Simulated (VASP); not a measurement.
A run of VASP 6.6.1:

Contents of INCAR:

```
ALGO = Normal
DIPOL = 0.5 0.5 0.500
EDIFF = 1E-6
ENCUT = 400
GGA = PE
GGA_COMPAT = F
IDIPOL = 3
ISIF = 2
ISMEAR = 0
IVDW = 12
LASPH = T
LCHARG = F
LDIPOL = T
LREAL = F
LWAVE = F
NBANDS = 11
NELM = 120
NELMDL = -8
PREC = Accurate
SIGMA = 0.02
```

KPOINTS

```
k-points
0
Gamma
  9 9 1
```

The input POSCAR:

```
AlP
1.0
    3.8080000000      0.0000000000      0.0000000000
   -1.9040000000      3.2978247376      0.0000000000
    0.0000000000      0.0000000000     28.0000000000
Al P
1 1
Direct
    0.3333333333      0.6666666667      0.5051071429
    0.6666666667      0.3333333333      0.4948928571
```

Potentials or basis: VASP PAW PBE potentials, release 64 (Al, P).

The run is started by

```bash
$ cat potpaw_PBE.64/Al/POTCAR potpaw_PBE.64/P/POTCAR > POTCAR
$ mpirun -np 1 vasp_std > vasp.out
```

Hardware: 1 thread of Intel(R) Xeon(R) Platinum 8259CL CPU @ 2.50GHz (Skylake/Cascade Lake) (shared host).

Problem. How long does it take, and how much memory?

Solution. It took 66 s on 1 thread of Intel(R) Xeon(R) Platinum 8259CL CPU @ 2.50GHz (Skylake/Cascade Lake), with other jobs on the host, peak memory 0.39 GiB. Counts: scf iterations 24, k points 12.
